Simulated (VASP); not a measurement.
# As (R-3m) in VASP: further runs

The runs below take As through single point, with PBE, LDA.

Everything below comes from runs of VASP 6.6.1. Logs are shortened: lines on timing, memory, paths and dates and some standing lists are left out, and cuts for length are marked.

## (1) The cell of the first run

The structure is trigonal, space group R-3m (No. 166). Conventional cell: a = 3.780 Å, b = 3.780 Å, c = 10.108 Å, α = 90.00°, β = 90.00°, γ = 120.00°. As (site symmetry 3m) has 6 As at 2.53 to 3.02 Å within 3.3 Å.

## (2) Single point, PBE

File INCAR:

```
SYSTEM = As
ALGO = Normal
EDIFF = 1E-6
ENCUT = 500
GGA = PE
GGA_COMPAT = .False.
ISIF = 2
ISMEAR = -1
LASPH = .True.
LCHARG = .True.
LELF = .True.
LREAL = .False.
LVHAR = .True.
LWAVE = .False.
NBANDS = 12
NELM = 120
PREC = Accurate
SIGMA = 0.05
```

File KPOINTS:

```
k-points
0
Gamma
  10 10 10
  0 0 0
```

File POSCAR:

```
As
1.0
    1.8902240000      1.0913210000      3.3693110000
   -1.8902240000      1.0913210000      3.3693110000
    0.0000000000     -2.1826420000      3.3693110000
As
2
Direct
    0.2302190000      0.2302190000      0.2302190000
    0.7697810000      0.7697810000      0.7697810000
```

Potentials or basis: VASP PAW PBE potentials, release 64 (As).

On the command line:

```console
$ cat potpaw_PBE.64/As/POTCAR > POTCAR
$ mpirun -np 1 vasp_std > vasp.out
```

OUTCAR:

```text
SYSTEM = As
   EDIFF = 1E-6
   ENCUT = 500
   GGA = PE
   ISIF = 2
   ISMEAR = -1
   LASPH = .True.
   LREAL = .False.
   NELM = 120
   PREC = Accurate

 ion  position               nearest neighbor table
   1  0.230  0.230  0.230-   2 2.53   2 2.53   2 2.53
   2  0.770  0.770  0.770-   1 2.53   1 2.53   1 2.53

  LATTYP: Found a trigonal (rhomboedric) cell.
 ALAT       =     4.0144968439
 COS(alpha) =     0.5566014177

  Lattice vectors:

 A1 = (   1.8902240000,   1.0913210000,   3.3693110000)
 A2 = (  -1.8902240000,   1.0913210000,   3.3693110000)
 A3 = (   0.0000000000,  -2.1826420000,   3.3693110000)

Analysis of symmetry for initial positions (statically):
=====================================================================
 Subroutine PRICEL returns:
 Original cell was already a primitive cell.

 Routine SETGRP: Setting up the symmetry group for a
 trigonal (rhombohedral) supercell.

 Subroutine GETGRP returns: Found 12 space group operations
 (whereof 12 operations were pure point group operations)
 out of a pool of 12 trial point group operations.

The static configuration has the point symmetry D_3d.

Analysis of symmetry for dynamics (positions and initial velocities):
=====================================================================
 Subroutine PRICEL returns:
 Original cell was already a primitive cell.

 Routine SETGRP: Setting up the symmetry group for a
 trigonal (rhombohedral) supercell.

 Subroutine GETGRP returns: Found 12 space group operations
 (whereof 12 operations were pure point group operations)
 out of a pool of 12 trial point group operations.

The dynamic configuration has the point symmetry D_3d.

 Subroutine INISYM returns: Found 12 space group operations
 (whereof 12 operations are pure point group operations),
 and found     1 'primitive' translations

----------------------------------------------------------------------------------------

                                     Primitive cell

  volume of cell :      41.7021

  direct lattice vectors                    reciprocal lattice vectors
     1.890224000  1.091321000  3.369311000     0.264518914  0.152720113  0.098932195
    -1.890224000  1.091321000  3.369311000    -0.264518914  0.152720113  0.098932195
     0.000000000 -2.182642000  3.369311000     0.000000000 -0.305440226  0.098932195

  length of vectors
     4.014496844  4.014496844  4.014496571     0.321062717  0.321062717  0.321062784

  position of ions in fractional coordinates (direct lattice)
     0.230219000  0.230219000  0.230219000
     0.769781000  0.769781000  0.769781000

  ion indices of the primitive-cell ions
   primitive index   ion index
                 1           1
                 2           2

----------------------------------------------------------------------------------------

 KPOINTS: k-points

Automatic generation of k-mesh.
 Grid dimensions read from file:
 generate k-points for:   10   10   10

 Generating k-lattice:

  Cartesian coordinates                     Fractional coordinates (reciprocal lattice)
     0.026451891  0.015272011  0.009893220     0.100000000  0.000000000  0.000000000
    -0.026451891  0.015272011  0.009893220     0.000000000  0.100000000  0.000000000
     0.000000000 -0.030544023  0.009893220     0.000000000  0.000000000  0.100000000

  Length of vectors
     0.032106272  0.032106272  0.032106278

  Shift w.r.t. Gamma in fractional coordinates (k-lattice)
     0.000000000  0.000000000  0.000000000

 Subroutine IBZKPT returns following result:
 ===========================================

 Found    116 irreducible k-points:

 Following reciprocal coordinates:
            Coordinates               Weight
  0.000000  0.000000  0.000000      1.000000
  0.100000  0.000000  0.000000      6.000000
  0.200000  0.000000  0.000000      6.000000
  0.300000  0.000000 -0.000000      6.000000
  0.400000  0.000000  0.000000      6.000000
  0.500000  0.000000  0.000000      3.000000
[... 16 lines left out ...]
  0.300000  0.300000 -0.000000      6.000000
  0.400000  0.300000  0.000000     12.000000
 [... further k-points ...]
   k-points           NKPTS =    116   k-points in BZ     NKDIM =    116   number of bands    NBANDS=     12
   number of dos      NEDOS =    301   number of ions     NIONS =      2
   total plane-waves  NPLWV =  27000
   dimension x,y,z NGX =    30 NGY =   30 NGZ =   30
   dimension x,y,z NGXF=    60 NGYF=   60 NGZF=   60
   ions per type =               2
   NGX,Y,Z   is equivalent  to a cutoff of  12.42, 12.42, 12.42 a.u.
   NGXF,Y,Z  is equivalent  to a cutoff of  24.85, 24.85, 24.85 a.u.
 SYSTEM =  As
   PREC   = accura    normal or accurate (medium, high low for compatibility)
   ISTART =      0    job   : 0-new  1-cont  2-samecut
   ICHARG =      2    charge: 1-file 2-atom 10-const
   ISPIN  =      1    spin polarized calculation?
   LNONCOLLINEAR =      F non collinear calculations
   LSORBIT =      F    spin-orbit coupling
   LASPH  =      T    aspherical Exc in radial PAW
   ENCUT  =  500.0 eV  36.75 Ry    6.06 a.u.   7.32  7.32  7.32*2*pi/ulx,y,z
   NELM   =    120;   NELMIN=  2; NELMDL= -5     # of ELM steps
   EDIFF  = 0.1E-05   stopping-criterion for ELM
   LREAL  =      F    real-space projection
   EDIFFG = 0.1E-04   stopping-criterion for IOM
   NSW    =      0    number of steps for IOM
   IBRION =     -1    ionic relax: 0-MD 1-quasi-New 2-CG
   NFREE  =      0    steps in history (QN), initial steepest desc. (CG)
   ISIF   =      2    stress and relaxation
   ISYM   =      2    0-nonsym 1-usesym 2-fastsym
   POTIM  = 0.5000    time-step for ionic-motion
   TEBEG  =    0.0;   TEEND  =   0.0 temperature during run
   PSTRESS=    0.0 pullay stress
   NELECT =      10.0000    total number of electrons
   NUPDOWN=      -1.0000    fix difference up-down
   EMIN   =  10.00;   EMAX   =-10.00  energy-range for DOS
   EFERMI =   0.00;   METHOD = LEGACY
   ISMEAR =    -1;   SIGMA  =   0.05  broadening in eV -4-tet -1-fermi 0-gaus
   EFERMI_NEDOS =   21; number of points for ismear=-14 and -15
   IALGO  =     38    algorithm
   IMIX   =      4    mixing-type and parameters
     AMIX     =   0.40;   BMIX     =  1.00
     AMIX_MAG =   1.60;   BMIX_MAG =  1.00
  volume/ion in A,a.u.               =      20.85       140.71
  Fermi-wavevector in a.u.,A,eV,Ry     =   1.017081  1.922004 14.074592  1.034453
  Thomas-Fermi vector in A             =   2.150461
   LORBIT       =      0    0 simple, 1 ext, 2 COOP (PROOUT), +10 PAW based schemes
   GGA     = PE    functional components
   LHFCALC =     F    Hartree Fock is set to
   AEXX    =    0.0000 exact exchange contribution
   IVDW    =     0    specifies the selected vdW correction
   LEPSILON=     F    determine dielectric tensor
   LRPA    =     F    only Hartree local field effects (RPA)
 non-spin polarized calculation
  energy-cutoff  :      500.00
  volume of cell :       41.70
 maximum number of plane-waves:      1076
 NGX is ok and might be reduce to    30

 number of electron      10.0000000 magnetization

 Free energy of the ion-electron system (eV)
  ---------------------------------------------------
  ext. energy  EPLUGINS =         0.00000000
  ---------------------------------------------------
  free energy    TOTEN  =        -9.31329221 eV

  energy without entropy =       -9.31187519  energy(sigma->0) =       -9.31258370

 E-fermi :   5.8007     XC(G=0): -10.1373

 val. band max:        5.7721179385   @ k =   0.4000   0.3000   0.3000
 cond. band min:       5.8512673985   @ k =   0.4000   0.1000   0.1000
 fundamental gap:      0.0791494601
 Fermi energy:         5.8007470383

 k-point     1 :       0.0000    0.0000    0.0000
  band No.  band energies     occupation
      1      -9.3814      2.00000
      2       0.2061      2.00000
      3       3.3723      2.00000
      4       3.6873      2.00000
      5       3.6873      2.00000
      6       7.8717      0.00000
      7       8.8988      0.00000
      8       8.8988      0.00000
      9      12.2712      0.00000
     10      12.2712      0.00000
     11      12.6799      0.00000
     12      14.3015      0.00000

 k-point     2 :       0.1000    0.0000    0.0000
  band No.  band energies     occupation
      1      -9.2458      2.00000
      2      -0.3542      2.00000
      3       3.3932      2.00000
      4       3.6207      2.00000
      5       3.8202      2.00000
      6       7.9588      0.00000
      7       8.6010      0.00000
      8       8.6759      0.00000
      9      11.6456      0.00000
     10      12.2123      0.00000
     11      12.2328      0.00000
     12      15.2033      0.00000

 k-point     3 :       0.2000    0.0000    0.0000
  band No.  band energies     occupation
      1      -8.8419      2.00000
      2      -1.6261      2.00000
      3       3.2989      2.00000
      4       3.4671      2.00000
      5       4.2097      2.00000
      6       7.5777      0.00000
      7       7.9811      0.00000
      8       8.0585      0.00000
      9      11.5445      0.00000
     10      12.2176      0.00000
     11      12.7608      0.00000
     12      17.0780      0.00000
[... 286 lines left out ...]
 k-point    23 :       0.3000    0.3000   -0.0000
  band No.  band energies     occupation
      1      -7.9320      2.00000
      2      -2.5347      2.00000
      3       1.1220      2.00000
      4       2.0676      2.00000
      5       2.7092      2.00000
      6       7.8691      0.00000
      7       9.5496      0.00000
      8      10.5265      0.00000
      9      11.6443      0.00000
     10      14.9747      0.00000
     11      15.4258      0.00000
     12      16.9486      0.00000

 k-point    24 :       0.4000    0.3000    0.0000
  band No.  band energies     occupation
      1      -7.3816      2.00000
      2      -3.2019      2.00000
      3       0.5312      2.00000
      4       1.7842      2.00000
      5       2.3034      2.00000
      6       8.1182      0.00000
      7      10.3593      0.00000
      8      10.6684      0.00000
      9      11.3297      0.00000
     10      16.3825      0.00000
     11      16.7080      0.00000
     12      17.5943      0.00000

 [... further k-points ...]

------------------------ aborting loop because EDIFF is reached ----------------------------------------

  FORCE on cell =-STRESS in cart. coord.  units (eV):
  Direction    XX          YY          ZZ          XY          YZ          ZX
  --------------------------------------------------------------------------------------
  -------------------------------------------------------------------------------------
  Total        1.0206156      1.0206150      0.9679807     -0.0000000      0.0000000      0.0000000
  in kB       39.2116091     39.2115850     37.1893978     -0.0000000      0.0000000      0.0000000
  external PRESSURE =      38.5375306 kB  Pullay stress =       0.0000000 kB

 VOLUME and BASIS-vectors are now :
 -----------------------------------------------------------------------------
  energy-cutoff  :      500.00
  volume of cell :       41.70
      direct lattice vectors                 reciprocal lattice vectors
     1.890224000  1.091321000  3.369311000     0.264518914  0.152720113  0.098932195
    -1.890224000  1.091321000  3.369311000    -0.264518914  0.152720113  0.098932195
     0.000000000 -2.182642000  3.369311000     0.000000000 -0.305440226  0.098932195

 POSITION                                       TOTAL-FORCE (eV/Angst)
 -----------------------------------------------------------------------------------
      0.00000      0.00000      2.32704         0.000000      0.000000      0.063816
      0.00000      0.00000      7.78089         0.000000      0.000000     -0.063816
 -----------------------------------------------------------------------------------
    total drift:                               -0.000000     -0.000000      0.000000

  FREE ENERGIE OF THE ION-ELECTRON SYSTEM (eV)
  ---------------------------------------------------
  free  energy   TOTEN  =        -9.3132922061 eV

  energy  without entropy=       -9.3118751910  energy(sigma->0) =       -9.31258370
```

It took 53 s on 1 thread of Intel Xeon 8481C, shared host; peak memory 0.19 GiB.

Results:

| Property | Result |
| --- | --- |
| Free energy | -9.3133 eV |
| Pressure | 3.9 GPa |
| Largest force | 0.064 eV/Å |
| Band gap on the k mesh | zero (bands 5 and 6 overlap by 0.29 eV) |

Forces in eV/Å, atoms in the order of the input:
```
As   0.000  0.000  0.064
As   0.000  0.000 -0.064
```

Caveat: the cell stands under pressure.

## (3) Single point, LDA

File INCAR:

```
SYSTEM = As
PREC     = Accurate       ! precision mode
ENCUT    = 500            ! plane-wave cutoff, eV
EDIFF    = 1E-6           ! SCF threshold, eV
ISMEAR   = -1             ! smearing method
SIGMA    = 0.05           ! smearing width, eV
LREAL    = .FALSE.        ! projectors in reciprocal space
LASPH    = .TRUE.         ! aspherical terms in the spheres
NELM     = 120            ! most SCF steps
ALGO     = Normal         ! electronic algorithm
ISIF     = 2              ! what is computed and relaxed
LWAVE    = .FALSE.        ! write WAVECAR
LCHARG   = .FALSE.        ! write CHGCAR
NBANDS   = 12             ! bands
GGA_COMPAT= .FALSE.
```

File KPOINTS:

```
regular mesh
0
G
  10 10 10
  0 0 0
```

POSCAR is that of step 2.

Potentials or basis: VASP PAW LDA potentials, release 64 (As).

On the command line:

```console
$ cat potpaw_LDA.64/As/POTCAR > POTCAR
$ mpirun -np 1 vasp_std > vasp.out
```

OUTCAR:

```text
SYSTEM = As
   PREC = Accurate
   ENCUT = 500
   EDIFF = 1E-6
   ISMEAR = -1
   LREAL = .FALSE.
   LASPH = .TRUE.
   NELM = 120
   ISIF = 2

 ion  position               nearest neighbor table
   1  0.230  0.230  0.230-   2 2.53   2 2.53   2 2.53
   2  0.770  0.770  0.770-   1 2.53   1 2.53   1 2.53

  LATTYP: Found a trigonal (rhomboedric) cell.
 ALAT       =     4.0144968439
 COS(alpha) =     0.5566014177

  Lattice vectors:

 A1 = (   1.8902240000,   1.0913210000,   3.3693110000)
 A2 = (  -1.8902240000,   1.0913210000,   3.3693110000)
 A3 = (   0.0000000000,  -2.1826420000,   3.3693110000)

Analysis of symmetry for initial positions (statically):
=====================================================================
 Subroutine PRICEL returns:
 Original cell was already a primitive cell.

 Routine SETGRP: Setting up the symmetry group for a
 trigonal (rhombohedral) supercell.

 Subroutine GETGRP returns: Found 12 space group operations
 (whereof 12 operations were pure point group operations)
 out of a pool of 12 trial point group operations.

The static configuration has the point symmetry D_3d.

Analysis of symmetry for dynamics (positions and initial velocities):
=====================================================================
 Subroutine PRICEL returns:
 Original cell was already a primitive cell.

 Routine SETGRP: Setting up the symmetry group for a
 trigonal (rhombohedral) supercell.

 Subroutine GETGRP returns: Found 12 space group operations
 (whereof 12 operations were pure point group operations)
 out of a pool of 12 trial point group operations.

The dynamic configuration has the point symmetry D_3d.

 Subroutine INISYM returns: Found 12 space group operations
 (whereof 12 operations are pure point group operations),
 and found     1 'primitive' translations

----------------------------------------------------------------------------------------

                                     Primitive cell

  volume of cell :      41.7021
[... 117 lines left out ...]
   IVDW    =     0    specifies the selected vdW correction
   LEPSILON=     F    determine dielectric tensor
   LRPA    =     F    only Hartree local field effects (RPA)
 non-spin polarized calculation
  energy-cutoff  :      500.00
  volume of cell :       41.70
 maximum number of plane-waves:      1076
 NGX is ok and might be reduce to    30

 number of electron      10.0000000 magnetization

 Free energy of the ion-electron system (eV)
  ---------------------------------------------------
  ext. energy  EPLUGINS =         0.00000000
  ---------------------------------------------------
  free energy    TOTEN  =       -10.78682235 eV

  energy without entropy =      -10.78547833  energy(sigma->0) =      -10.78615034

 E-fermi :   5.7435     XC(G=0): -10.3163

 val. band max:        5.6996567056   @ k =   0.4000   0.3000   0.3000
 cond. band min:       5.8129221894   @ k =   0.4000   0.1000   0.1000
 fundamental gap:      0.1132654838
 Fermi energy:         5.7434817190

 k-point     1 :       0.0000    0.0000    0.0000
  band No.  band energies     occupation
      1      -9.3988      2.00000
      2       0.1098      2.00000
      3       3.3649      2.00000
      4       3.6869      2.00000
      5       3.6869      2.00000
      6       7.8356      0.00000
      7       8.8527      0.00000
      8       8.8527      0.00000
      9      12.2685      0.00000
     10      12.2685      0.00000
     11      12.6511      0.00000
     12      14.3419      0.00000
[... 331 lines left out ...]
 k-point    24 :       0.4000    0.3000    0.0000
  band No.  band energies     occupation
      1      -7.4043      2.00000
      2      -3.2498      2.00000
      3       0.5197      2.00000
      4       1.7802      2.00000
      5       2.2913      2.00000
      6       8.0788      0.00000
      7      10.2868      0.00000
      8      10.5912      0.00000
      9      11.2762      0.00000
     10      16.4045      0.00000
     11      16.6830      0.00000
     12      17.5335      0.00000

 [... further k-points ...]

------------------------ aborting loop because EDIFF is reached ----------------------------------------

  FORCE on cell =-STRESS in cart. coord.  units (eV):
  Direction    XX          YY          ZZ          XY          YZ          ZX
  --------------------------------------------------------------------------------------
  -------------------------------------------------------------------------------------
  Total       -0.3134842     -0.3134840     -0.3615999      0.0000000      0.0000000      0.0000000
  in kB      -12.0439280    -12.0439206    -13.8925113      0.0000000      0.0000000      0.0000000
  external PRESSURE =     -12.6601200 kB  Pullay stress =       0.0000000 kB

 VOLUME and BASIS-vectors are now :
 -----------------------------------------------------------------------------
  energy-cutoff  :      500.00
  volume of cell :       41.70
      direct lattice vectors                 reciprocal lattice vectors
     1.890224000  1.091321000  3.369311000     0.264518914  0.152720113  0.098932195
    -1.890224000  1.091321000  3.369311000    -0.264518914  0.152720113  0.098932195
     0.000000000 -2.182642000  3.369311000     0.000000000 -0.305440226  0.098932195

 POSITION                                       TOTAL-FORCE (eV/Angst)
 -----------------------------------------------------------------------------------
      0.00000      0.00000      2.32704         0.000000     -0.000000     -0.054022
      0.00000      0.00000      7.78089         0.000000      0.000000      0.054022
 -----------------------------------------------------------------------------------
    total drift:                               -0.000000     -0.000000      0.000000

  FREE ENERGIE OF THE ION-ELECTRON SYSTEM (eV)
  ---------------------------------------------------
  free  energy   TOTEN  =       -10.7868223497 eV

  energy  without entropy=      -10.7854783269  energy(sigma->0) =      -10.78615034
```

stdout:

```text
POSCAR found type information on POSCAR As
 POSCAR found :  1 types and       2 ions
 scaLAPACK will be used
 LDA part: xc-table for (Slater(with rela. corr.)+CA(PZ))
 , standard interpolation
 POSCAR, INCAR and KPOINTS ok, starting setup
 FFT: planning ... GRIDC
 FFT: planning ... GRID_SOFT
 FFT: planning ... GRID
 WAVECAR not read
 entering main loop
```

Run time: 34 s. Hardware: 1 thread of Intel Xeon (Emerald Rapids), shared host; peak memory 0.18 GiB.

Results:

* Free energy: -10.7868 eV
* Pressure: -1.3 GPa
* Largest force: 0.054 eV/Å
* Band gap on the k mesh: zero (bands 5 and 6 overlap by 0.24 eV)

Forces in eV/Å, atoms in the order of the input:
```
As   0.000  0.000 -0.054
As   0.000  0.000  0.054
```

The gap in the log of VASP goes by the Fermi energy; the results here count the filled bands.